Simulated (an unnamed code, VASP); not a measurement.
# SiC in VASP and in the unnamed code

Contents of INCAR:

```
PREC = Accurate
ENCUT = 520
EDIFF = 1E-6
ISMEAR = 0
SIGMA = 0.05
LREAL = F
LASPH = T
NELM = 60
ALGO = Normal
ISIF = 2
LWAVE = F
LCHARG = F
GGA = CA
NBANDS = 16
```

KPOINTS

```
regular mesh
0
Gamma
  12 12 6
```

Contents of POSCAR:

```
SiC
1.0
    3.1125233865      0.0000000000      0.0000000000
   -1.5562616933      2.6955243226      0.0000000000
    0.0000000000      0.0000000000      4.8362388379
Si C
2 2
Direct
    0.3333333333      0.6666666667      0.0046041256
    0.6666666667      0.3333333333      0.5046041256
    0.3333333333      0.6666666667      0.3504926021
    0.6666666667      0.3333333333      0.8504926021
```

Input for the unnamed code:

```yaml
crystal:
  lattice:
    - [3.1125233865, 0.0, 0.0]
    - [-1.5562616933, 2.6955243226, 0.0]
    - [0.0, 0.0, 4.8362388379]
  atoms:
    - { symbol: Si, position: [0.3333333333, 0.6666666667, 0.0046041256] }
    - { symbol: Si, position: [0.6666666667, 0.3333333333, 0.5046041256] }
    - { symbol: C, position: [0.3333333333, 0.6666666667, 0.3504926021] }
    - { symbol: C, position: [0.6666666667, 0.3333333333, 0.8504926021] }
basis:
  ecutwfc: 520.0
kpoints:
  mp_grid: { grid: [12, 12, 6] }
hamiltonian:
  xc: lda
  pseudopotentials: { kind: paw, paw: { folder: soft_1 } }
scf:
  occupations: { method: gaussian, width: 0.05 }
output:
  forces: true
  stress: true
  eigenvalues: true
  write_density: true
  write_potential: true
  elf: true
  volumetric_format: npy
```

Alike in both runs: task single point; functional LDA; k mesh 12 × 12 × 6; occupations gaussian, width 0.05 eV; no spin polarisation.

|  | VASP | unnamed code |
| --- | --- | --- |
| version | VASP 6.6.1 | unnamed code |
| potentials or method | VASP PAW LDA potentials, release 64 (Si, C), cutoff 520 eV | scalar-relativistic, plane waves, PAW |
| valence electrons in the cell | 16 | 16 |

|  | VASP | unnamed code | unnamed code less VASP |
| --- | --- | --- | --- |
| gap on the k mesh at the Fermi level (eV) | 1.46 | 1.47 | +0.010 |
| least direct gap on the mesh (eV) | 3.16 | 3.17 | +0.012 |
| pressure (GPa) | 8.8 | 8.5 | -0.35 |
| traceless stress, the component that is largest in VASP (GPa) | 46.85 | 46.76 | -0.095 |
| rms of the force components (eV/Å) | 3.042 | 3.044 | +0.0027 |

LDA's correlation is that of Perdew and Zunger in VASP and of Perdew and Wang (1992) in the unnamed code. Atom by atom the forces differ by 0.003 eV/Å (rms over components).

Time and hardware:

- unnamed code: 13 s of wall time on 1 thread of an Arm Neoverse N1, started by `dft run input.yaml --threads 1 --pin off --max-ram 2048MiB --backend cpu --events-out ev --progress --plain --runs-dir out`.

Each run was timed once on a shared host, so it is rough. A run may also have computed things that aren't shown. The unnamed code was a development build. These times show the scale of the cost.
